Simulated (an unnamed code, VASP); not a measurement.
**CsBr2: VASP beside the unnamed code**

```
Cs Br
1.0
     4.69504    0.00000    0.00000
     0.00000    4.69504    0.00000
     0.00000    0.00000   11.34078
Cs Br
2 4
Direct
  0.00000 0.50000 0.71607
  0.50000 0.00000 0.28393
  0.00000 0.00000 0.00000
  0.50000 0.50000 0.00000
  0.00000 0.50000 0.38955
  0.50000 0.00000 0.61045
```

Alike in both runs: functional PBE; k mesh 8 × 8 × 4; occupations gaussian, width 0.1 eV; no spin polarisation.

The unnamed code relaxed the structure, and its values are those at the end. VASP's run is a single point on that final structure, the one shown.

|  | VASP | unnamed code |
| --- | --- | --- |
| version | VASP 6.6.1 | unnamed code |
| potentials or method | VASP PAW PBE potentials, release 64 (Cs_sv, Br) | scalar-relativistic, plane waves, PAW |
| plane-wave cutoff (eV) | 520 | 420 |
| valence electrons in the cell | 46 | 46 |

|  | VASP | unnamed code | unnamed code less VASP |
| --- | --- | --- | --- |
| gap on the k mesh at the Fermi level (eV) | none | none | - |
| pressure (GPa) | 0.0 | 0.0 | -0.03 |

A gap of «none» marks a metal or a gap that the smearing closes.

Neither program's run includes spin-orbit coupling.

How long it took:

|  | VASP | unnamed code |
| --- | --- | --- |
| wall time | not given | 87 s |
| run on | 1 core | 1 thread |
| processor | Intel Xeon Platinum 8175M (Skylake/Cascade Lake) | Arm Neoverse V2 |
| launch command | `mpirun -np 1 vasp_std > vasp.out` | `dft run input.yaml --threads 1 --pin off --max-ram 2560MiB --backend cpu --events-out ev --progress --plain --runs-dir out` |

Each run was timed once on a shared host, so it is rough. The unnamed code's time covers its whole relaxation, of 4 steps. The unnamed code was a development build. These times show the scale of the cost.
